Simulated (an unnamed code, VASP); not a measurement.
**One calculation of LiF, two programs**

The input INCAR:

```
PREC = Accurate
ENCUT = 520
EDIFF = 1E-6
ISMEAR = -1
SIGMA = 0.05
LREAL = False
LASPH = True
NELM = 100
ALGO = Normal
ISIF = 2
LWAVE = False
LCHARG = False
GGA = PE
NBANDS = 18
```

Contents of KPOINTS:

```
regular mesh
0
Gamma
  10 10 6
```

Contents of POSCAR:

```
LiF
1.0
    2.9984541248      0.0000000000      0.0000000000
   -1.4992270624      2.5967374442      0.0000000000
    0.0000000000      0.0000000000      4.7091883689
F Li
2 2
Direct
    0.6666666667      0.3333333333      0.4938437400
    0.3333333333      0.6666666667      0.9938437400
    0.6666666667      0.3333333333      0.8811542600
    0.3333333333      0.6666666667      0.3811542600
```

The input input.yaml:

```yaml
crystal:
  lattice:
    - [2.9984541248, 0.0, 0.0]
    - [-1.4992270624, 2.5967374442, 0.0]
    - [0.0, 0.0, 4.7091883689]
  atoms:
    - { symbol: F, position: [0.6666666667, 0.3333333333, 0.49384374] }
    - { symbol: F, position: [0.3333333333, 0.6666666667, 0.99384374] }
    - { symbol: Li, position: [0.6666666667, 0.3333333333, 0.88115426] }
    - { symbol: Li, position: [0.3333333333, 0.6666666667, 0.38115426] }
hamiltonian:
  xc: pbe
  pseudopotentials: { kind: paw }
kpoints:
  mp_grid: { grid: [10, 10, 6] }
scf:
  occupations: { method: fermi_dirac, width: 0.05 }
output:
  forces: true
  stress: true
  eigenvalues: true
```

Alike in both runs: task single point; functional PBE; k mesh 10 × 10 × 6; occupations fermi-dirac, width 0.05 eV; no spin polarisation.

```csv
,VASP,unnamed code
version,VASP 6.6.1,unnamed code
potentials or method,"VASP PAW PBE potentials, release 64 (F, Li_sv)",unnamed-code PAW
plane-wave cutoff (eV),520,420
valence electrons in the cell,20,20
```

The unnamed code gave:

| Item | Value |
| --- | --- |
| gap on the k mesh at the Fermi level (eV) | 8.27 |
| least direct gap on the mesh (eV) | 8.27 |
| rms of the force components (eV/Å) | 0.004 |

Estimate VASP's values.

gap on the k mesh at the Fermi level (eV): 8.26; least direct gap on the mesh (eV): 8.26; rms of the force components (eV/Å): 0.004.

Atom by atom the forces differ by 0.000 eV/Å (rms over components).

Noted on VASP's run: the cutoff is under 1.25 times that of the potentials, so the pressure is a little rough.

Cost of the runs:

|  | VASP | unnamed code |
| --- | --- | --- |
| wall time | not given | 1 s |
| run on | 1 core | 2 threads |
| processor | Intel Xeon Platinum 8259CL (Skylake/Cascade Lake) | Arm Neoverse V2 |
| launch command | `mpirun -np 1 vasp_std > vasp.out` | `dft run input.yaml --threads 2 --pin off --max-ram 5120MiB --backend cpu --events-out ev --progress --plain --runs-dir out` |

Each time is that of a single run on a shared host, so it is rough. A time includes anything else that the run computed. The unnamed code was a development build.
